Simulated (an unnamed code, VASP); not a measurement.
**Co2Si6Ni in VASP and in the unnamed code**

```
Co Si Ni
1.0
     3.68167    0.00819   -0.04527
    -1.83374    3.22765    0.04393
    -0.11148    0.06055    9.16213
Co Si Ni
2 6 1
Direct
  0.68877 0.34943 0.83909
  0.32528 0.68305 0.17531
  0.00493 0.99552 0.76295
  0.32985 0.67498 0.41135
  0.66091 0.35189 0.08466
  0.67418 0.33638 0.57903
  0.99768 0.98707 0.24062
  0.33567 0.65098 0.90561
  0.98275 0.97070 0.50138
```

Change from the starting cell: cell x1, atoms moved at random (sigma 0.05 Å) and cell strained at random (1.5 %), then relaxed without symmetry.

Alike in both runs: task relaxation of cell and atoms; functional PBE; k mesh 6 × 6 × 4; occupations gaussian, width 0.2 eV; no spin polarisation.

|  | VASP | unnamed code |
| --- | --- | --- |
| version | VASP 6.6.1 | unnamed code |
| potentials or method | VASP PAW PBE potentials, release 64 (Co, Si, Ni), cutoff 600 eV | scalar-relativistic, plane waves, PAW |
| valence electrons in the cell | 52 | 76 |

|  | VASP | unnamed code | unnamed code less VASP |
| --- | --- | --- | --- |
| gap on the k mesh at the Fermi level, each at its own relaxed structure (eV) | none | none | - |
| relaxed volume (Å³/atom) | 12.94 | 12.94 | +0.001 |
| relaxed cell length with the largest relative difference (Å) | 9.353 | 9.355 | +0.0025 |

A gap of «none» marks a metal or a gap that the smearing closes. VASP's potentials hold 52 valence electrons a cell and the unnamed code's 76, so a difference there can come from the potentials and not from the codes.

Time and hardware:

- unnamed code: 7.5 min of wall time on 1 thread of an AMD EPYC (Zen 3), started by `dft run input.yaml --threads 1 --pin off --max-ram 2560MiB --backend cpu --events-out ev --progress --plain --runs-dir out`.

Each time is that of a single run on a shared host, so it is rough. The unnamed code's time covers its whole relaxation, of 6 steps. The unnamed code was a development build. These times show the scale of the cost.
